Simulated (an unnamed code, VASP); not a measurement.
# W: VASP beside the unnamed code

```xyz
16
Lattice="6.3187 0.0000 0.0000 0.0000 6.3187 0.0000 0.0000 0.0000 23.4163" Properties=species:S:1:pos:R:3 pbc="T T T"
W     1.5797    4.7391    8.0000
W     1.5797    1.5797    8.0000
W     4.7391    4.7391    8.0000
W     4.7391    1.5797    8.0000
W     3.1594    3.1594    9.5797
W     3.1594    0.0000    9.5797
W     0.0000    3.1594    9.5797
W     0.0000    0.0000    9.5797
W     4.7610    1.5816   11.1810
W     4.7001    4.6977   11.2026
W     1.5496    1.5564   11.1705
W     1.6144    4.7595   11.2107
W    -0.1258   -0.1083   12.8011
W     0.1275    3.4074   12.6740
W     3.3005    0.2127   12.6959
W     3.0141    2.8967   12.7245
```

Alike in both runs: task single point; functional PBE; dispersion D3(BJ); k mesh 3 × 3 × 1; occupations gaussian, width 0.1 eV; no spin polarisation.

|  | VASP | unnamed code |
| --- | --- | --- |
| version | VASP 6.6.1 | unnamed code |
| potentials or method | VASP PAW PBE potentials, release 64 (W_sv) | scalar-relativistic, plane waves, PAW |
| plane-wave cutoff (eV) | 400 | 420 |
| valence electrons in the cell | 224 | 224 |

```csv
,VASP,unnamed code,unnamed code less VASP
gap on the k mesh at the Fermi level (eV),none,none,-
rms of the force components (eV/Å),0.782,0.786,+0.0040
```

Atom by atom the forces differ by 0.022 eV/Å (rms over components). A gap of «none» marks a metal or a gap that the smearing closes.

Spin-orbit coupling is off throughout.

How long it took:

|  | VASP | unnamed code |
| --- | --- | --- |
| wall time | not given | 20 s |
| run on | 1 core | 4 threads |
| processor | virtual AMD Turin | Arm Neoverse V2 |
| launch command | `mpirun -np 1 vasp_std > vasp.out` | `dft run input.yaml --threads 4 --pin off --max-ram 10240MiB --backend cpu --events-out ev --progress --plain --runs-dir out` |

Each run was timed once on a host shared with other jobs, which can slow it. A time includes anything else that the run computed. The unnamed code was a development build. These times show the scale of the cost.
